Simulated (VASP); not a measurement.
AlN, 4 atoms in the cell. The structure is monoclinic, space group Cm (No. 8). The conventional cell has a = 5.381 Å, b = 3.107 Å, c = 4.978 Å, α = 90.00°, β = 90.00°, γ = 90.00°. Al (site symmetry m) has 4 N at 1.86 to 1.96 Å within 2.5 Å. Within 2.4 Å of Al (site symmetry m) lie 4 N at 1.83 to 1.93 Å. N (site symmetry m) has 4 Al at 1.83 to 1.93 Å within 2.4 Å. N (site symmetry m) has 4 Al at 1.86 to 1.96 Å within 2.5 Å.  This cell differs from its parent crystal: all Al atoms moved -0.075 Å, as atom 1 towards its neighbour atom 4 (N) at 1.888 Å.

| Item | Value |
| --- | --- |
| Program | VASP 6.6.1 |
| Task | single point |
| Functional | r2SCAN |
| Potentials or basis | VASP PAW PBE potentials, release 64 (Al, N) |
| Cutoff | 520 eV |
| k mesh | 12 × 12 × 6 |
| Occupations | gaussian, width 0.05 eV |
| Spin | no spin polarisation |
| Dipole correction | no |
| Further INCAR settings | ALGO = Normal; EDIFF = 1e-06; NBANDS = 16 |

Potentials or basis: VASP PAW PBE potentials, release 64 (Al, N).

The run is started by

```bash
$ cat potpaw_PBE.64/Al/POTCAR potpaw_PBE.64/N/POTCAR > POTCAR
$ cp INCAR.step1 INCAR
$ mpirun -np 1 vasp_std > vasp.out
$ cp INCAR.step2 INCAR
$ mpirun -np 1 vasp_std > vasp.out
```

Hardware: 1 thread of Intel(R) Xeon(R) Platinum 8259CL CPU @ 2.50GHz (Skylake/Cascade Lake), on a shared host.

Question: Estimate the wall time of this run.

Answer: Run time: 7.1 min on 1 thread of Intel(R) Xeon(R) Platinum 8259CL CPU @ 2.50GHz (Skylake/Cascade Lake), with other jobs on the host, peak memory 0.26 GiB. Counts: k points 242.
